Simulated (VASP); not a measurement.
Set up this calculation in VASP 6.6.1, as the native input.

```
Task                   : relaxation of cell and atoms
Functional             : PBE
Potentials or basis    : VASP PAW PBE potentials, release 64 (Al, P)
Cutoff                 : 500 eV
k mesh                 : 13 × 13 × 13
Occupations            : fermi-dirac, width 0.08 eV
Spin                   : no spin polarisation
Target pressure        : 8.7 GPa
Dipole correction      : no
Further INCAR settings : ALGO = Normal; EDIFF = 1e-07; IBRION = 2; EDIFFG = -0.005; NSW = 32; ISIF = 3
```

The structure of AlP (zincblende type) lies in POSCAR:

```
AlP
1.0
    0.0000000000      2.6744254053      2.6744254053
    2.6744254053      0.0000000000      2.6744254053
    2.6744254053      2.6744254053      0.0000000000
Al P
1 1
Direct
    0.0000000000      0.0000000000      0.0000000000
    0.2500000000      0.2500000000      0.2500000000
```

One way to write it, as run:

INCAR

```
SYSTEM = AlP
PREC = Accurate
ENCUT = 500
EDIFF = 1E-7
ISMEAR = -1
SIGMA = 0.08
LREAL = .False.
LASPH = .True.
NELM = 120
ALGO = Normal
ISIF = 3
LWAVE = .False.
LCHARG = .False.
GGA = PE
IBRION = 2
NSW = 32
EDIFFG = -0.005
PSTRESS = 87.0
GGA_COMPAT = .False.
NELMIN = 4
```

KPOINTS

```
regular mesh
0
Gamma
  13 13 13
  0 0 0
```

Potentials or basis: VASP PAW PBE potentials, release 64 (Al, P).

The run is started by

```console
$ cat potpaw_PBE.64/Al/POTCAR potpaw_PBE.64/P/POTCAR > POTCAR
$ mpirun -np 1 vasp_std > vasp.out
```

It gave:

```yaml
Relaxed_volume: 19.11 Å³/atom
Relaxed_cell: a = 3.781 Å, b = 3.781 Å, c = 3.781 Å, α = 60.00°, β = 60.00°, γ = 60.00°
Space_group_after_relaxing_to_0.05_Å: F-43m (No. 216)
Energy_change_on_relaxing_the_enthalpy_is_what_falls: +1.1 meV/atom
Ionic_steps: 3
Pressure_after_relaxing: 8.7 GPa
Band_gap_on_the_k_mesh: 1.49 eV, indirect (least direct gap 3.70 eV)
```

Caveat: the cell is relaxed towards a set pressure, so the enthalpy falls and the energy may rise.

It took 27 s on 1 thread of AMD EPYC 9R45 96-Core Processor (Zen 5), with other jobs on the host, peak memory 0.13 GiB.
